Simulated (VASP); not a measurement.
Set up this calculation in VASP 6.6.1, as the native input.

```
Task                   : single point
Functional             : PBE
Potentials or basis    : VASP PAW PBE potentials, release 64 (Ga_d, Sb)
Cutoff                 : 520 eV
k mesh                 : 2 × 2 × 2
Occupations            : fermi-dirac, width 0.02 eV
Spin                   : no spin polarisation
Dipole correction      : no
Further INCAR settings : LREAL = Auto; ALGO = Normal; EDIFF = 1e-06; NBANDS = 86
```

The structure of GaSb lies in POSCAR:

```
GaSb
1.0
    0.0000000000      6.2333800000      6.2333800000
    6.2333800000      0.0000000000      6.2333800000
    6.2333800000      6.2333800000      0.0000000000
Ga Sb
8 8
Direct
    0.0027209155     -0.0017878743     -0.0031316076
   -0.0036995178     -0.0013572893      0.5090685150
   -0.0011792960      0.5001832072      0.0043058501
    0.0002699980      0.5013304178      0.4988653026
    0.4944110579      0.0001645977     -0.0030280522
    0.4981465112      0.0010418906      0.4978457113
    0.5103582647      0.5033097613     -0.0029813681
    0.4917188588      0.5048736801      0.5007752616
    0.1284368192      0.1234751451      0.1237100097
    0.1254456651      0.1241585624      0.6291199157
    0.1251877793      0.6155787069      0.1304956540
    0.1164635398      0.6318970607      0.6242538559
    0.6327401827      0.1189475052      0.1209339074
    0.6295128004      0.1282892267      0.6206439364
    0.6310522542      0.6227360597      0.1239317192
    0.6218955847      0.6281947354      0.6214094921
```

One way to write it, as run:

INCAR

```
SYSTEM = GaSb
ALGO     = Normal         ! electronic algorithm
EDIFF    = 1E-6           ! SCF threshold, eV
ENCUT    = 520            ! plane-wave cutoff, eV
GGA      = PE             ! functional
ISIF     = 2              ! what is computed and relaxed
ISMEAR   = -1             ! smearing method
LASPH    = .TRUE.         ! aspherical terms in the spheres
LCHARG   = .TRUE.         ! write CHGCAR
LELF     = .TRUE.         ! ELF
LREAL    = Auto         
LVHAR    = .TRUE.       
LWAVE    = .FALSE.        ! write WAVECAR
NBANDS   = 86             ! bands
NELM     = 80             ! most SCF steps
PREC     = Accurate       ! precision mode
SIGMA    = 0.02           ! smearing width, eV
```

KPOINTS

```
k-points
0
G
  2 2 2
  0 0 0
```

Potentials or basis: VASP PAW PBE potentials, release 64 (Ga_d, Sb).

Launch:

```sh
$ cat potpaw_PBE.64/Ga_d/POTCAR potpaw_PBE.64/Sb/POTCAR > POTCAR
$ mpirun -np 1 vasp_std > vasp.out
```

Results of the run:

```yaml
Pressure: 0.4 GPa
Largest_force: 0.701 eV/Å
Band_gap_on_the_k_mesh: 0.03 eV
```

Caveat: the k points lie up to 0.44 Å⁻¹ apart; the atoms stand as in a frame of molecular dynamics; semilocal functionals underestimate gaps, and a narrow one can read as zero; spin-orbit coupling is left out, which moves the levels of the heavy elements.

Run time: 23 min on 1 thread of Oxide Virtual Turin-like Processor, on a shared host, peak memory 0.74 GiB.
